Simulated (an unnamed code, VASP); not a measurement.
**One calculation of Sn, two programs**

```xyz
2
Lattice="0.0000 3.2456 2.9860 3.2456 0.0000 2.9860 3.2456 3.2456 0.0000" Properties=species:S:1:pos:R:3 pbc="T T T"
Sn    3.2456    3.2456    2.9860
Sn    4.8684    4.8684    4.4789
```

Change from the starting cell: strain +0.000 along x and y, -0.080 along z, atoms carried along.

Alike in both runs: task single point; functional r2SCAN; k mesh 12 × 12 × 12; occupations gaussian, width 0.15 eV; no spin polarisation.

```csv
,VASP,unnamed code
version,VASP 6.6.1,unnamed code
potentials or method,"VASP PAW PBE potentials, release 64 (Sn_d)","scalar-relativistic, plane waves, PAW"
plane-wave cutoff (eV),550,500
valence electrons in the cell,28,28
```

|  | VASP | unnamed code | unnamed code less VASP |
| --- | --- | --- | --- |
| gap on the k mesh at the Fermi level (eV) | none | none | - |
| pressure (GPa) | 6.6 | 6.6 | 0.00 |
| traceless stress, the component that is largest in VASP (GPa) | 1.59 | 1.59 | +0.004 |

VASP's potentials were made for PBE, not for r2SCAN. A gap of «none» marks a metal or a gap that the smearing closes. The functional is the same, so the differences come from potentials, cutoffs and numerics.

Time and hardware:

- unnamed code: 43 s of wall time on 1 thread of an Intel Xeon at 2.5 GHz (Skylake/Cascade Lake), started by `dft run input.yaml --threads 1 --pin off --max-ram 2560MiB --backend cpu --events-out ev --progress --plain --runs-dir out`.

Each run was timed once on a shared host, so it is rough. A time includes anything else that the run computed. The unnamed code was a development build. These times show the scale of the cost.
